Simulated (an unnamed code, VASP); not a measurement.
**One calculation of Zr2BAs3, two programs**

The input INCAR:

```
SYSTEM = Zr2BAs3
ALGO = Normal ; EDIFF = 1E-6
ENCUT = 520 ; GGA = PE
ISIF = 2 ; ISMEAR = 0
IVDW = 12 ; LASPH = .True.
LCHARG = .False. ; LREAL = .False.
LWAVE = .False. ; NBANDS = 30
NELM = 80 ; PREC = Accurate
SIGMA = 0.1
```

File KPOINTS:

```
k-points
0
Gamma
  6 6 2
  0 0 0
```

POSCAR

```
Zr2BAs3
1.0
    3.7930116700      0.0000000000      0.0000000000
   -1.8965058300      3.2848444600      0.0000000000
    0.0000000000      0.0000000000     10.4187043800
Zr B As
2 1 3
Direct
    0.3333333300      0.6666666700      0.1461914200
    0.3333333300      0.6666666700      0.8403461400
    0.0000000000      0.0000000000      0.1908586600
    0.0000000000      0.0000000000      0.0000000000
    0.3333333300      0.6666666700      0.4022213400
    0.6666666700      0.3333333300      0.6806922800
```

Input for the unnamed code:

```yaml
crystal:
  lattice:
    - [3.79301167, 0.0, 0.0]
    - [-1.89650583, 3.28484446, 0.0]
    - [0.0, 0.0, 10.41870438]
  atoms:
    - { symbol: Zr, position: [0.33333333, 0.66666667, 0.14619142] }
    - { symbol: Zr, position: [0.33333333, 0.66666667, 0.84034614] }
    - { symbol: B, position: [0.0, 0.0, 0.19085866] }
    - { symbol: As, position: [0.0, 0.0, 0.0] }
    - { symbol: As, position: [0.33333333, 0.66666667, 0.40222134] }
    - { symbol: As, position: [0.66666667, 0.33333333, 0.68069228] }
basis:
  ecutwfc: 420
kpoints:
  mp_grid: { grid: [6, 6, 2] }
hamiltonian:
  xc: pbe
  dispersion: d3bj
scf:
  occupations: { method: gaussian, width: 0.1 }
  lower_state_search: "off"
output:
  forces: true
  stress: true
  eigenvalues: true
```

Alike in both runs: task single point; functional PBE; dispersion D3(BJ); k mesh 6 × 6 × 2; occupations gaussian, width 0.1 eV; no spin polarisation.

```csv
,VASP,unnamed code
version,VASP 6.6.1,unnamed code
potentials or method,"VASP PAW PBE potentials, release 64 (Zr_sv, B, As)","scalar-relativistic, plane waves, PAW"
plane-wave cutoff (eV),520,420
valence electrons in the cell,42,72
```

VASP gave:

```
gap on the k mesh at the Fermi level (eV)                     : none
pressure (GPa)                                                : 1.8
traceless stress, the component that is largest in VASP (GPa) : -1.52
rms of the force components (eV/Å)                            : 1.020
```

Which values does the unnamed code return?

gap on the k mesh at the Fermi level (eV): none; pressure (GPa): 1.6; traceless stress, the component that is largest in VASP (GPa): -1.63; rms of the force components (eV/Å): 0.997.

Atom by atom the forces differ by 0.026 eV/Å (rms over components). A gap of «none» marks a metal or a gap that the smearing closes. VASP's potentials hold 42 valence electrons a cell and the unnamed code's 72, so a difference there can come from the potentials and not from the codes.

Time and hardware:

|  | unnamed code | VASP |
| --- | --- | --- |
| wall time | 13 s | not given |
| run on | 1 thread | 1 core |
| processor | Arm Neoverse N1 | Intel Xeon Platinum 8259CL (Skylake/Cascade Lake) |
| launch command | `dft run input.yaml --threads 1 --pin off --max-ram 2560MiB --backend cpu --events-out ev --progress --plain --runs-dir out` | `mpirun -np 1 vasp_std > vasp.out` |

Each time is that of a single run on a host shared with other jobs, which can slow it. A run may also have computed things that aren't shown. The unnamed code was a development build. These times show the scale of the cost.
